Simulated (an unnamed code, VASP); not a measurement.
## Two plane-wave programs on Ge2Sb2Te5

Contents of INCAR:

```
SYSTEM = Ge2Sb2Te5
PREC = Accurate ; ENCUT = 520
EDIFF = 1E-6 ; ISMEAR = 0
SIGMA = 0.03 ; LREAL = .False.
LASPH = .True. ; NELM = 100
ALGO = Fast ; ISIF = 2
LWAVE = .False. ; LCHARG = .False.
GGA = PE ; NBANDS = 44
```

File KPOINTS:

```
Automatic mesh
0
Gamma
  9 9 2
  0 0 0
```

The input POSCAR:

```
Ge2Sb2Te5
1.0
    4.0650000000      0.0000000000      0.0000000000
   -2.0325000000      3.5203932664      0.0000000000
    0.0000000000      0.0000000000     17.7851000000
Ge Sb Te
2 2 5
Direct
    0.0000000000      0.0000000000      0.3314713560
    0.0000000000      0.0000000000      0.6685286440
    0.3333333333      0.6666666667      0.1121550832
    0.6666666667      0.3333333333      0.8878449168
    0.0000000000      0.0000000000      0.0000000000
    0.3333333333      0.6666666667      0.7913602895
    0.6666666667      0.3333333333      0.2086397105
    0.3333333333      0.6666666667      0.4097504733
    0.6666666667      0.3333333333      0.5902495267
```

Input for the unnamed code:

```yaml
crystal:
  lattice:
    - [4.065, 0.0, 0.0]
    - [-2.0325, 3.5203932664, 0.0]
    - [0.0, 0.0, 17.7851]
  atoms:
    - { symbol: Ge, position: [0.0, 0.0, 0.331471356] }
    - { symbol: Ge, position: [0.0, 0.0, 0.668528644] }
    - { symbol: Sb, position: [0.3333333333, 0.6666666667, 0.1121550832] }
    - { symbol: Sb, position: [0.6666666667, 0.3333333333, 0.8878449168] }
    - { symbol: Te, position: [0.0, 0.0, 0.0] }
    - { symbol: Te, position: [0.3333333333, 0.6666666667, 0.7913602895] }
    - { symbol: Te, position: [0.6666666667, 0.3333333333, 0.2086397105] }
    - { symbol: Te, position: [0.3333333333, 0.6666666667, 0.4097504733] }
    - { symbol: Te, position: [0.6666666667, 0.3333333333, 0.5902495267] }
basis:
  ecutwfc: 420
kpoints:
  mp_grid: { grid: [9, 9, 2] }
hamiltonian:
  xc: pbe
  pseudopotentials: { kind: paw, paw: { folder: soft_1 } }
scf:
  occupations: { method: gaussian, width: 0.03 }
output:
  forces: true
  stress: true
  eigenvalues: true
```

Alike in both runs: task single point; functional PBE; k mesh 9 × 9 × 2; occupations gaussian, width 0.03 eV; no spin polarisation.

|  | VASP | unnamed code |
| --- | --- | --- |
| version | VASP 6.6.1 | unnamed code |
| potentials or method | VASP PAW PBE potentials, release 64 (Ge_d, Sb, Te) | scalar-relativistic, plane waves, PAW |
| plane-wave cutoff (eV) | 520 | 420 |
| valence electrons in the cell | 68 | 138 |

VASP gave:

```
gap on the k mesh at the Fermi level (eV)                     : none
pressure (GPa)                                                : 6.7
traceless stress, the component that is largest in VASP (GPa) : -0.94
rms of the force components (eV/Å)                            : 0.327
```

Task: Which values does the unnamed code return?

Result: gap on the k mesh at the Fermi level (eV): none; pressure (GPa): 6.7; traceless stress, the component that is largest in VASP (GPa): -0.95; rms of the force components (eV/Å): 0.313.

Atom by atom the forces differ by 0.015 eV/Å (rms over components). A gap of «none» marks a metal or a gap that the smearing closes. VASP's potentials hold 68 valence electrons a cell and the unnamed code's 138, so a difference there can come from the potentials and not from the codes.

Spin-orbit coupling is off throughout.

Run times:

|  | unnamed code | VASP |
| --- | --- | --- |
| wall time | 22 s | not given |
| run on | 2 threads | 1 core |
| processor | Arm Neoverse N1 | virtual AMD Turin |
| launch command | `dft run input.yaml --threads 2 --pin off --max-ram 4096MiB --backend cpu --events-out ev --progress --plain --runs-dir out` | `mpirun -np 1 vasp_std > vasp.out` |

Each run was timed once on a shared host, so it is rough. A time includes anything else that the run computed. The unnamed code was a development build.
